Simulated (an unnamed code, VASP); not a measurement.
One calculation of SiNi3, two programs

Contents of INCAR:

```
SYSTEM = SiNi3
ALGO = Fast ; EDIFF = 1E-6
ENCUT = 520 ; GGA = PS
ISIF = 2 ; ISMEAR = 0
LASPH = .True. ; LCHARG = .False.
LREAL = .False. ; LWAVE = .False.
NBANDS = 63 ; NELM = 60
PREC = Accurate ; SIGMA = 0.15
```

The input KPOINTS:

```
k-points
0
Gamma
  13 13 5
  0 0 0
```

Contents of POSCAR:

```
SiNi3
1.0
    0.0000000000     -3.4612457362      0.0000000000
    0.0000000000      0.0000000000     -3.4612457362
   13.3837372087      0.0000000000      0.0000000000
Si Ni
3 9
Direct
    0.0000000000      0.0000000000      0.7111804845
    0.0000000000      0.0000000000      0.1939489097
    0.0000000000      0.0000000000      0.4525646971
    0.5000000000      0.5000000000      0.7111804845
    0.5000000000      0.5000000000      0.1939489097
    0.5000000000      0.5000000000      0.4525646971
    0.0000000000      0.5000000000      0.0646410161
    0.0000000000      0.5000000000      0.3232568034
    0.0000000000      0.5000000000      0.5818725908
    0.5000000000      0.0000000000      0.0646410161
    0.5000000000      0.0000000000      0.3232568034
    0.5000000000      0.0000000000      0.5818725908
```

Input for the unnamed code:

```yaml
crystal:
  lattice:
    - [0.0, -3.4612457362, 0.0]
    - [0.0, 0.0, -3.4612457362]
    - [13.3837372087, 0.0, 0.0]
  atoms:
    - { symbol: Si, position: [0.0, 0.0, 0.7111804845] }
    - { symbol: Si, position: [0.0, 0.0, 0.1939489097] }
    - { symbol: Si, position: [0.0, 0.0, 0.4525646971] }
    - { symbol: Ni, position: [0.5, 0.5, 0.7111804845] }
    - { symbol: Ni, position: [0.5, 0.5, 0.1939489097] }
    - { symbol: Ni, position: [0.5, 0.5, 0.4525646971] }
    - { symbol: Ni, position: [0.0, 0.5, 0.0646410161] }
    - { symbol: Ni, position: [0.0, 0.5, 0.3232568034] }
    - { symbol: Ni, position: [0.0, 0.5, 0.5818725908] }
    - { symbol: Ni, position: [0.5, 0.0, 0.0646410161] }
    - { symbol: Ni, position: [0.5, 0.0, 0.3232568034] }
    - { symbol: Ni, position: [0.5, 0.0, 0.5818725908] }
basis:
  ecutwfc: 420
kpoints:
  mp_grid: { grid: [13, 13, 5] }
hamiltonian:
  xc: pbesol
scf:
  occupations: { method: gaussian, width: 0.15 }
output:
  forces: true
  stress: true
  eigenvalues: true
```

Alike in both runs: task single point; functional PBEsol; k mesh 13 × 13 × 5; occupations gaussian, width 0.15 eV; no spin polarisation.

```csv
,VASP,unnamed code
version,VASP 6.6.1,unnamed code
potentials or method,"VASP PAW PBE potentials, release 64 (Si, Ni)","scalar-relativistic, plane waves, PAW"
plane-wave cutoff (eV),520,420
valence electrons in the cell,102,174
```

VASP gave:

* gap on the k mesh at the Fermi level (eV): none
* pressure (GPa): -4.0
* traceless stress, the component that is largest in VASP (GPa): 0.95
* rms of the force components (eV/Å): 0.248

**Question.** Estimate the unnamed code's values.

**Answer.** gap on the k mesh at the Fermi level (eV): none; pressure (GPa): -4.2; traceless stress, the component that is largest in VASP (GPa): 1.00; rms of the force components (eV/Å): 0.250.

VASP's potentials were made for PBE, not for PBEsol. Atom by atom the forces differ by 0.006 eV/Å (rms over components). A gap of «none» marks a metal or a gap that the smearing closes. VASP's potentials hold 102 valence electrons a cell and the unnamed code's 174, so a difference there can come from the potentials and not from the codes.

Run times:

|  | unnamed code | VASP |
| --- | --- | --- |
| wall time | 126 s | not given |
| run on | 2 threads | 1 core |
| processor | Arm Neoverse V1 | Intel Xeon 6975P-C (Granite Rapids) |
| launch command | `dft run input.yaml --threads 2 --pin off --max-ram 5120MiB --backend cpu --events-out ev --progress --plain --runs-dir out` | `mpirun -np 1 vasp_std > vasp.out` |

Each run was timed once on a shared host, so it is rough. A time includes anything else that the run computed. The unnamed code was a development build.
